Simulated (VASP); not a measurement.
Runs of VASP 6.6.1 on CaRe2. The structure is that of space group Fm-3m (No. 225), or close to it. The cells are those of the table. 

| task | cell | k mesh | cutoff (eV) | gap on the mesh (eV) | pressure (GPa) | relaxed volume (Å³/atom) |
| --- | --- | --- | --- | --- | --- | --- |
| single point | a = 4.287 Å, angles 60.0°, 3 atoms | 6 × 6 × 6 | 520 | none | 9.6 | - |
| relaxation of cell and atoms | relaxed from a = 4.413 Å, angles 60.0°, 3 atoms | 14 × 14 × 14 | 600 | none | 0.0 | 20.32 |
| relaxation of cell and atoms | relaxed from a = 4.287 Å, angles 60.0°, 3 atoms | 6 × 6 × 6 | 600 | none | 0.0 | (a) |
| single point | a = 4.413 Å, angles 60.0°, 3 atoms | 6 × 6 × 6 | 520 | none | 0.1 | - |
| single point | a = 4.416 Å, angles 60.0°, 3 atoms | 14 × 14 × 14 | 520 | none | 0.1 | - |

Alike in all rows: level PBE; potentials or basis VASP PAW PBE potentials, release 64 (Ca_sv, Re); no spin polarisation; smearing gaussian 0.1 eV.

**Question.** Fill in the values left out.

**Answer.** (a) 20.28.

Caveats: spin-orbit coupling is left out, which moves the levels of the heavy elements; the highest band is partly filled, so the run has too few bands (at least some runs); the cell stands under pressure (at least some runs).

A k mesh can miss the band edges, and the runs leave out spin-orbit coupling on Re.

A gap of «none» marks levels without a gap at the run's occupations.

Wall time of the runs with 3 atoms in the input: PBE single point (3 runs), 10 s to 3.7 min each; PBE cell relaxation (2 runs), 33 s to 4.1 min each. They ran on one MPI rank of Intel Xeon 6975P-C (Granite Rapids). Launch command: `mpirun -np 1 vasp_std > vasp.out`. This isn't a like-for-like benchmark. The hosts were shared, so the times are rough.
